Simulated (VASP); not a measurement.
Wanted: the native input for a VASP 6.6.1 run.

```yaml
Task: single point
Functional: PBE
Potentials_or_basis: VASP PAW PBE potentials, release 64 (Ta_pv, N)
Cutoff: 520 eV
k_mesh: 10 × 10 × 1
Occupations: gaussian, width 0.1 eV
Spin: no spin polarisation
Dipole_correction: yes
Further_INCAR_settings: ALGO = Normal; EDIFF = 1e-06; NBANDS = 27
```

The structure of Ta3N lies in POSCAR:

```
Ta3N
1.0
    2.8743098524      0.0000000000      0.0000000000
   -0.9581032841      2.7099253172      0.0000000000
    0.0000000000      0.0000000000     20.0266897040
Ta N
3 1
Direct
    0.5000000000      0.5000000000      0.1997334587
    0.0000000000      0.0000000000      0.3127671377
    0.5000000000      0.5000000000      0.4257663064
    0.6666666667      0.6666666667      0.5103549870
```

These files were run (other wordings do the same):

INCAR

```
SYSTEM = Ta3N
PREC = Accurate ; ENCUT = 520
EDIFF = 1E-6 ; ISMEAR = 0
SIGMA = 0.1 ; LREAL = .False.
LASPH = .True. ; NELM = 80
ALGO = Normal ; ISIF = 2
LWAVE = .False. ; LCHARG = .False.
LDIPOL = .True. ; IDIPOL = 3
DIPOL = 0.5 0.5 0.362 ; GGA = PE
NBANDS = 27
```

KPOINTS

```
Automatic mesh
0
Gamma
  10 10 1
  0 0 0
```

Potentials or basis: VASP PAW PBE potentials, release 64 (Ta_pv, N).

Launch:

```bash
$ cat potpaw_PBE.64/Ta_pv/POTCAR potpaw_PBE.64/N/POTCAR > POTCAR
$ mpirun -np 1 vasp_std > vasp.out
```

Results of the run:

```json
{
  "Largest force": "1.940 eV/Å",
  "Band gap on the k mesh": "zero (bands 19 and 20 overlap by 0.44 eV)"
}
```

Caveat: spin-orbit coupling is left out, which moves the levels of the heavy elements.

Run time: 5 min on 1 thread of Intel(R) Xeon(R) 6975P-C (Granite Rapids), on a shared host, peak memory 0.33 GiB.
